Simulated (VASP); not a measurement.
# MoS2 in VASP: settings compared

Aim: see how the results for MoS2 move with the level of theory and the settings. Levels: LDA, PBEsol+U. Tasks: single point, relaxation of cell and atoms.

Program: VASP 6.6.1. These are calculated values, not measurements. Logs are shortened: lines on timing, memory, paths and dates and some standing lists are left out, and cuts for length are marked.

## (1) The cell of the first run

The cell holds a slab with vacuum, 6 atoms: a = 3.185 Å, b = 3.185 Å, c = 21.671 Å, α = 90.00°, β = 90.00°, γ = 120.00°.

## (2) Single point, LDA

Contents of INCAR:

```
SYSTEM = MoS2
PREC = Accurate
ENCUT = 520
EDIFF = 1E-7
ISMEAR = -1
SIGMA = 0.05
LREAL = .False.
LASPH = .True.
NELM = 80
ALGO = Normal
ISIF = 2
LWAVE = .False.
LCHARG = .False.
NBANDS = 35
```

Contents of KPOINTS:

```
Automatic mesh
0
Gamma
  10 10 2
  0 0 0
```

Contents of POSCAR:

```
MoS2
1.0
    3.1845414560      0.0000000000      0.0000000000
   -1.5922707280      2.7578938003      0.0000000000
    0.0000000000      0.0000000000     21.6705347200
Mo S
2 4
Direct
    0.3333333333      0.6666666667      0.8511602300
    0.6666666667      0.3333333333      0.1488397700
    0.6666666667      0.3333333333      0.7796253900
    0.3333333333      0.6666666667      0.0772510000
    0.6666666667      0.3333333333      0.9227490000
    0.3333333333      0.6666666667      0.2203746100
```

Potentials or basis: VASP PAW LDA potentials, release 64 (Mo_sv, S).

Started as:

```console
$ cat potpaw_LDA.64/Mo_sv/POTCAR potpaw_LDA.64/S/POTCAR > POTCAR
$ mpirun -np 1 vasp_std > vasp.out
```

OUTCAR:

```text
SYSTEM = MoS2
   PREC = Accurate
   ENCUT = 520
   EDIFF = 1E-7
   ISMEAR = -1
   LREAL = .False.
   LASPH = .True.
   NELM = 80
   ISIF = 2

 ion  position               nearest neighbor table
   1  0.333  0.667  0.851-   3 2.40   3 2.40   3 2.40   5 2.41   5 2.41   5 2.41
   2  0.667  0.333  0.149-   6 2.40   6 2.40   6 2.40   4 2.41   4 2.41   4 2.41
   3  0.667  0.333  0.780-   1 2.40   1 2.40   1 2.40
   4  0.333  0.667  0.077-   2 2.41   2 2.41   2 2.41
   5  0.667  0.333  0.923-   1 2.41   1 2.41   1 2.41
   6  0.333  0.667  0.220-   2 2.40   2 2.40   2 2.40

  LATTYP: Found a hexagonal cell.
 ALAT       =     3.1845414560
 C/A-ratio  =     6.8049152506

  Lattice vectors:

 A1 = (   3.1845414560,   0.0000000000,   0.0000000000)
 A2 = (  -1.5922707280,   2.7578938003,   0.0000000000)
 A3 = (   0.0000000000,   0.0000000000,  21.6705347200)

Analysis of symmetry for initial positions (statically):
=====================================================================
 Subroutine PRICEL returns:
 Original cell was already a primitive cell.

 Routine SETGRP: Setting up the symmetry group for a
 hexagonal supercell.

 Subroutine GETGRP returns: Found 12 space group operations
 (whereof 12 operations were pure point group operations)
 out of a pool of 24 trial point group operations.

The static configuration has the point symmetry D_3d.

Analysis of symmetry for dynamics (positions and initial velocities):
=====================================================================
 Subroutine PRICEL returns:
 Original cell was already a primitive cell.

 Routine SETGRP: Setting up the symmetry group for a
 hexagonal supercell.

 Subroutine GETGRP returns: Found 12 space group operations
 (whereof 12 operations were pure point group operations)
 out of a pool of 24 trial point group operations.

The dynamic configuration has the point symmetry D_3d.

 Subroutine INISYM returns: Found 12 space group operations
 (whereof 12 operations are pure point group operations),
 and found     1 'primitive' translations

----------------------------------------------------------------------------------------

                                     Primitive cell

  volume of cell :     190.3242

  direct lattice vectors                    reciprocal lattice vectors
     3.184541456  0.000000000  0.000000000     0.314016952  0.181297771  0.000000000
    -1.592270728  2.757893800  0.000000000     0.000000000  0.362595543  0.000000000
     0.000000000  0.000000000 21.670534720     0.000000000  0.000000000  0.046145608

  length of vectors
     3.184541456  3.184541456 21.670534720     0.362595543  0.362595543  0.046145608

  position of ions in fractional coordinates (direct lattice)
     0.333333333  0.666666667  0.851160230
     0.666666667  0.333333333  0.148839770
     0.666666667  0.333333333  0.779625390
     0.333333333  0.666666667  0.077251000
     0.666666667  0.333333333  0.922749000
     0.333333333  0.666666667  0.220374610

  ion indices of the primitive-cell ions
   primitive index   ion index
                 1           1
                 2           2
                 3           3
                 4           4
                 5           5
                 6           6

----------------------------------------------------------------------------------------

 KPOINTS: Automatic mesh

Automatic generation of k-mesh.
 Grid dimensions read from file:
 generate k-points for:   10   10    2

 Generating k-lattice:

  Cartesian coordinates                     Fractional coordinates (reciprocal lattice)
     0.031401695  0.018129777  0.000000000     0.100000000  0.000000000  0.000000000
     0.000000000  0.036259554  0.000000000     0.000000000  0.100000000  0.000000000
     0.000000000  0.000000000  0.023072804     0.000000000  0.000000000  0.500000000

  Length of vectors
     0.036259554  0.036259554  0.023072804

  Shift w.r.t. Gamma in fractional coordinates (k-lattice)
     0.000000000  0.000000000  0.000000000

 Subroutine IBZKPT returns following result:
 ===========================================

 Found     28 irreducible k-points:

 Following reciprocal coordinates:
            Coordinates               Weight
  0.000000  0.000000  0.000000      1.000000
  0.100000  0.000000  0.000000      6.000000
  0.200000  0.000000  0.000000      6.000000
  0.300000 -0.000000  0.000000      6.000000
  0.400000 -0.000000  0.000000      6.000000
  0.500000 -0.000000  0.000000      3.000000
[... 16 lines left out ...]
  0.300000  0.100000  0.500000     12.000000
  0.400000  0.100000  0.500000     12.000000
 [... further k-points ...]
   k-points           NKPTS =     28   k-points in BZ     NKDIM =     28   number of bands    NBANDS=     35
   number of dos      NEDOS =    301   number of ions     NIONS =      6
   total plane-waves  NPLWV =  93312
   dimension x,y,z NGX =    24 NGY =   24 NGZ =  162
   dimension x,y,z NGXF=    48 NGYF=   48 NGZF=  324
   ions per type =               2   4
   NGX,Y,Z   is equivalent  to a cutoff of  12.53, 12.53, 12.43 a.u.
   NGXF,Y,Z  is equivalent  to a cutoff of  25.06, 25.06, 24.86 a.u.
 SYSTEM =  MoS2
   PREC   = accura    normal or accurate (medium, high low for compatibility)
   ISTART =      0    job   : 0-new  1-cont  2-samecut
   ICHARG =      2    charge: 1-file 2-atom 10-const
   ISPIN  =      1    spin polarized calculation?
   LNONCOLLINEAR =      F non collinear calculations
   LSORBIT =      F    spin-orbit coupling
   LASPH  =      T    aspherical Exc in radial PAW
   ENCUT  =  520.0 eV  38.22 Ry    6.18 a.u.   5.92  5.92 40.29*2*pi/ulx,y,z
   NELM   =     80;   NELMIN=  2; NELMDL= -5     # of ELM steps
   EDIFF  = 0.1E-06   stopping-criterion for ELM
   LREAL  =      F    real-space projection
   EDIFFG = 0.1E-05   stopping-criterion for IOM
   NSW    =      0    number of steps for IOM
   IBRION =     -1    ionic relax: 0-MD 1-quasi-New 2-CG
   NFREE  =      0    steps in history (QN), initial steepest desc. (CG)
   ISIF   =      2    stress and relaxation
   ISYM   =      2    0-nonsym 1-usesym 2-fastsym
   POTIM  = 0.5000    time-step for ionic-motion
   TEBEG  =    0.0;   TEEND  =   0.0 temperature during run
   PSTRESS=    0.0 pullay stress
   NELECT =      52.0000    total number of electrons
   NUPDOWN=      -1.0000    fix difference up-down
   EMIN   =  10.00;   EMAX   =-10.00  energy-range for DOS
   EFERMI =   0.00;   METHOD = LEGACY
   ISMEAR =    -1;   SIGMA  =   0.05  broadening in eV -4-tet -1-fermi 0-gaus
   EFERMI_NEDOS =   21; number of points for ismear=-14 and -15
   IALGO  =     38    algorithm
   IMIX   =      4    mixing-type and parameters
     AMIX     =   0.40;   BMIX     =  1.00
     AMIX_MAG =   1.60;   BMIX_MAG =  1.00
  volume/ion in A,a.u.               =      31.72       214.06
  Fermi-wavevector in a.u.,A,eV,Ry     =   1.062294  2.007444 15.353737  1.128468
  Thomas-Fermi vector in A             =   2.197739
   LORBIT       =      0    0 simple, 1 ext, 2 COOP (PROOUT), +10 PAW based schemes
   GGA     = CA    functional components
   LHFCALC =     F    Hartree Fock is set to
   AEXX    =    0.0000 exact exchange contribution
   IVDW    =     0    specifies the selected vdW correction
   LEPSILON=     F    determine dielectric tensor
   LRPA    =     F    only Hartree local field effects (RPA)
 non-spin polarized calculation
  energy-cutoff  :      520.00
  volume of cell :      190.32
 maximum number of plane-waves:      5172
 NGX is ok and might be reduce to    24

 number of electron      51.9999998 magnetization

 Free energy of the ion-electron system (eV)
  ---------------------------------------------------
  ext. energy  EPLUGINS =         0.00000000
  ---------------------------------------------------
  free energy    TOTEN  =       -48.73575194 eV

  energy without entropy =      -48.73575181  energy(sigma->0) =      -48.73575188

 E-fermi :   2.0732     XC(G=0):  -6.7884

 val. band max:        1.4451639979   @ k =   0.0000   0.0000   0.0000
 cond. band min:       2.8182569508   @ k =   0.3000   0.3000   0.0000
 fundamental gap:      1.3730929529
 Fermi energy:         2.0732411462

 k-point     1 :       0.0000    0.0000    0.0000
  band No.  band energies     occupation
      1     -59.4351      2.00000
      2     -59.4351      2.00000
      3     -33.7792      2.00000
      4     -33.7792      2.00000
      5     -33.5629      2.00000
      6     -33.5629      2.00000
[... 27 lines left out ...]
     34       4.1387      0.00000
     35       6.6218      0.00000

 k-point     2 :       0.1000    0.0000    0.0000
  band No.  band energies     occupation
      1     -59.4314      2.00000
      2     -59.4314      2.00000
      3     -33.7720      2.00000
      4     -33.7720      2.00000
      5     -33.6001      2.00000
      6     -33.6001      2.00000
[... 27 lines left out ...]
     34       4.0934      0.00000
     35       6.8786      0.00000

 k-point     3 :       0.2000    0.0000    0.0000
  band No.  band energies     occupation
      1     -59.4218      2.00000
      2     -59.4218      2.00000
      3     -33.7529      2.00000
      4     -33.7529      2.00000
      5     -33.6964      2.00000
      6     -33.6964      2.00000
[... 27 lines left out ...]
     34       4.6388      0.00000
     35       7.4409      0.00000
[... 723 lines left out ...]
 k-point    23 :       0.3000    0.1000    0.5000
  band No.  band energies     occupation
      1     -59.4032      2.00000
      2     -59.4032      2.00000
      3     -33.8626      2.00000
      4     -33.8626      2.00000
      5     -33.7161      2.00000
      6     -33.7161      2.00000
[... 27 lines left out ...]
     34       5.4808      0.00000
     35       8.5106      0.00000

 k-point    24 :       0.4000    0.1000    0.5000
  band No.  band energies     occupation
      1     -59.3965      2.00000
      2     -59.3965      2.00000
      3     -33.9225      2.00000
      4     -33.9225      2.00000
      5     -33.7028      2.00000
      6     -33.7028      2.00000
[... 27 lines left out ...]
     34       5.4103      0.00000
     35       7.4278      0.00000

 [... further k-points ...]

------------------------ aborting loop because EDIFF is reached ----------------------------------------

  FORCE on cell =-STRESS in cart. coord.  units (eV):
  Direction    XX          YY          ZZ          XY          YZ          ZX
  --------------------------------------------------------------------------------------
  -------------------------------------------------------------------------------------
  Total       -4.4570941     -4.4570941     -2.6237068      0.0000000      0.0000000     -0.0000000
  in kB      -37.5204739    -37.5204739    -22.0867501      0.0000000      0.0000000     -0.0000000
  external PRESSURE =     -32.3758993 kB  Pullay stress =       0.0000000 kB

 VOLUME and BASIS-vectors are now :
 -----------------------------------------------------------------------------
  energy-cutoff  :      520.00
  volume of cell :      190.32
      direct lattice vectors                 reciprocal lattice vectors
     3.184541456  0.000000000  0.000000000     0.314016952  0.181297771  0.000000000
    -1.592270728  2.757893800  0.000000000     0.000000000  0.362595543  0.000000000
     0.000000000  0.000000000 21.670534720     0.000000000  0.000000000  0.046145608

 POSITION                                       TOTAL-FORCE (eV/Angst)
 -----------------------------------------------------------------------------------
     -0.00000      1.83860     18.44510        -0.000000      0.000000      0.008241
      1.59227      0.91930      3.22544         0.000000      0.000000     -0.008241
      1.59227      0.91930     16.89490         0.000000      0.000000      0.362741
     -0.00000      1.83860      1.67407         0.000000     -0.000000      0.282232
      1.59227      0.91930     19.99646         0.000000      0.000000     -0.282232
     -0.00000      1.83860      4.77564         0.000000     -0.000000     -0.362741
 -----------------------------------------------------------------------------------
    total drift:                                0.000000     -0.000000      0.000000

  FREE ENERGIE OF THE ION-ELECTRON SYSTEM (eV)
  ---------------------------------------------------
  free  energy   TOTEN  =       -48.7357519430 eV

  energy  without entropy=      -48.7357518137  energy(sigma->0) =      -48.73575188
```

It took 5.7 min on 1 thread of Intel Xeon Platinum 8375C at 2.90GHz (Ice Lake), shared host; peak memory 0.32 GiB.

Results:

| Property | Result |
| --- | --- |
| Free energy | -48.7358 eV |
| Largest force | 0.363 eV/Å |
| Band gap on the k mesh | 1.37 eV (least direct gap 1.89 eV) |

Forces on the atoms (eV/Å):
```
Mo   0.000  0.000  0.008
Mo   0.000  0.000 -0.008
S    0.000  0.000  0.363
S    0.000  0.000  0.282
S    0.000  0.000 -0.282
S    0.000  0.000 -0.363
```

Caveat: there is no dipole correction, which matters where the two faces differ.

## (3) Relaxation of cell and atoms, PBEsol+U

Contents of INCAR:

```
PREC = Accurate ; ENCUT = 600
EDIFF = 1E-7 ; ISMEAR = -1
SIGMA = 0.05 ; LREAL = False
LASPH = True ; NELM = 150
ALGO = Normal ; ISIF = 3
LWAVE = False ; LCHARG = False
LMAXMIX = 4 ; LDAU = True
LDAUTYPE = 2 ; LDAUL = 2 -1
LDAUU = 8 0 ; LDAUJ = 0 0
LDAUPRINT = 1 ; GGA = PS
IBRION = 2 ; NSW = 60
EDIFFG = -0.01
```

Contents of KPOINTS:

```
regular mesh
0
Gamma
  10 10 2
```

POSCAR is that of step 2.

Potentials or basis: VASP PAW PBE potentials, release 64 (Mo_sv, S).

Started as:

```console
$ cat potpaw_PBE.64/Mo_sv/POTCAR potpaw_PBE.64/S/POTCAR > POTCAR
$ mpirun -np 1 vasp_std > vasp.out
```

Wall time 1.9 h (1 thread of Oxide Virtual Turin-like, shared host); peak memory 0.48 GiB.

The run converged. Its results:

- Free energy: -27.8405 eV
- Relaxed cell: a = 3.182 Å, b = 3.182 Å, c = 21.270 Å, α = 90.00°, β = 90.00°, γ = 120.00°
- Space group after relaxing (to 0.1 Å): P-3m1 (No. 164)
- Energy gained by relaxing: 4.4 meV/atom
- Ionic steps: 23
- Largest force after relaxing: 0.010 eV/Å
- Band gap on the k mesh: 1.37 eV (least direct gap 1.59 eV)

Forces in eV/Å, atoms in the order of the input:
```
Mo   0.000  0.000  0.005
Mo   0.000  0.000 -0.005
S    0.000  0.000 -0.010
S    0.000  0.000 -0.001
S    0.000  0.000  0.001
S    0.000  0.000  0.010
```

The path:
```tsv
step	energy change (eV)	largest force (eV/Å)	pressure (GPa)	volume (Å³)
1	0.0000	0.4874	1.29	190.32
2	0.0471	0.7056	-2.75	197.41
3	-0.0213	0.0460	-0.25	192.82
4	-0.0213	0.0544	-0.22	192.77
5	-0.0231	0.0267	-0.02	191.86
6	-0.0231	0.0254	-0.01	191.82
7	-0.0232	0.0213	-0.02	191.76
8	-0.0234	0.0099	-0.07	191.56
9	-0.0238	0.0418	-0.17	191.16
10	-0.0239	0.1044	-0.36	190.36
11	-0.0240	0.0791	-0.28	190.68
12	-0.0240	0.0790	-0.28	190.67
13	-0.0240	0.0789	-0.28	190.63
14	-0.0241	0.0781	-0.27	190.56
15	-0.0243	0.0769	-0.27	190.40
16	-0.0245	0.0744	-0.25	190.09
17	-0.0251	0.0692	-0.22	189.48
18	-0.0260	0.0577	-0.16	188.25
19	-0.0265	0.0303	-0.01	185.78
20	-0.0266	0.0364	-0.04	186.35
21	-0.0266	0.0355	-0.04	186.26
22	-0.0266	0.0184	-0.01	186.35
23	-0.0267	0.0095	0.04	186.50
```

Final structure:
```
Mo S
1.0
     3.18189    0.00000    0.00000
    -1.59094    2.75560    0.00000
     0.00000    0.00000   21.26999
Mo S
2 4
Direct
  0.33333 0.66667 0.85200
  0.66667 0.33333 0.14800
  0.66667 0.33333 0.77791
  0.33333 0.66667 0.07382
  0.66667 0.33333 0.92618
  0.33333 0.66667 0.22209
```

Levels at points of the mesh, in eV from the valence-band top:
| k point | band 24 | band 25 | band 26 | band 27 | band 28 | band 29 |
| --- | --- | --- | --- | --- | --- | --- |
| (0.00, 0.00, 0.00) | -1.44 | -0.60 | 0.00 | 2.65 | 2.65 | 2.67 |
| (0.50, 0.00, 0.00) | -1.16 | -1.06 | -1.01 | 2.23 | 2.25 | 2.38 |
| (0.00, 0.00, 0.50) | -1.44 | -0.60 | 0.00 | 2.65 | 2.65 | 2.67 |
| (0.50, 0.00, 0.50) | -1.16 | -1.06 | -1.01 | 2.23 | 2.25 | 2.38 |

Eigenvalues of the final occupation matrices:
| site | spin | trace | eigenvalues |
| --- | --- | --- | --- |
| site 1 d | 1 | 1.89 | 0.35 0.35 0.37 0.37 0.44 |
| site 1 d | 2 | 1.89 | 0.35 0.35 0.37 0.37 0.44 |
| site 2 d | 1 | 1.89 | 0.35 0.35 0.37 0.37 0.44 |
| site 2 d | 2 | 1.89 | 0.35 0.35 0.37 0.37 0.44 |

Caveat: there is no dipole correction, which matters where the two faces differ; the relaxation moved the vacuum too, so the length across it says nothing of the material; the PAW data sets were made with another functional, which shifts forces and pressure a little.
